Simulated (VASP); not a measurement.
The system is Mn.

```
Mn
1.0
    -2.24386    2.24386    1.22515
     2.24386   -2.24386    1.22515
     2.24386    2.24386   -1.22515
Mn
2
Cartesian
  0.0000 0.0000 0.0000
  0.0000 2.2439 0.6126
```

- Program: VASP 6.6.1
- Task: relaxation of cell and atoms
- Functional: LDA
- Potentials or basis: VASP PAW LDA potentials, release 64 (Mn_pv)
- Cutoff: 500 eV
- k mesh: 14 × 14 × 10
- Occupations: fermi-dirac, width 0.1 eV
- Spin: no spin polarisation

At the start: pressure -27.4 GPa; volume 12.34 Å³/atom.

Problem. Where does the relaxation end?

Solution. Over 10 steps the energy falls by 148.5 meV/atom and the volume is 10.81 Å³/atom (-12.4 %); space group I4_1/amd (No. 141, to 0.1 Å) before and after.

Step by step:
```tsv
step	energy change (eV)	largest force (eV/Å)	pressure (GPa)	volume (Å³)
1	0.0000	0.0025	-27.36	24.67
2	0.4896	0.0094	79.54	17.89
3	-0.2921	0.0049	-1.83	21.77
4	-0.2929	0.0050	-0.31	21.66
5	-0.2929	0.0051	0.46	21.60
6	-0.2962	0.0043	0.49	21.59
7	-0.2969	0.0036	0.59	21.58
8	-0.2969	0.0036	0.59	21.58
9	-0.2968	0.0036	-1.02	21.70
10	-0.2970	0.0037	-0.03	21.62
```

Final structure:
```
CELL_PARAMETERS angstrom
-2.16506 2.16488 1.15302
2.16488 -2.16506 1.15302
2.16562 2.16562 -1.15335
ATOMIC_POSITIONS crystal
Mn 0.00008 0.99992 0.00000
Mn 0.74992 0.25008 0.50000
```

Caveat: the run has no spin polarisation.

Cost: the LDA cell relaxation behind this (2 atoms in its input) took 26 min (wall time) on one MPI rank of Intel Xeon 6975P-C (Granite Rapids). Launch command: `mpirun -np 1 vasp_std > vasp.out`. The host was shared, so the time is rough.
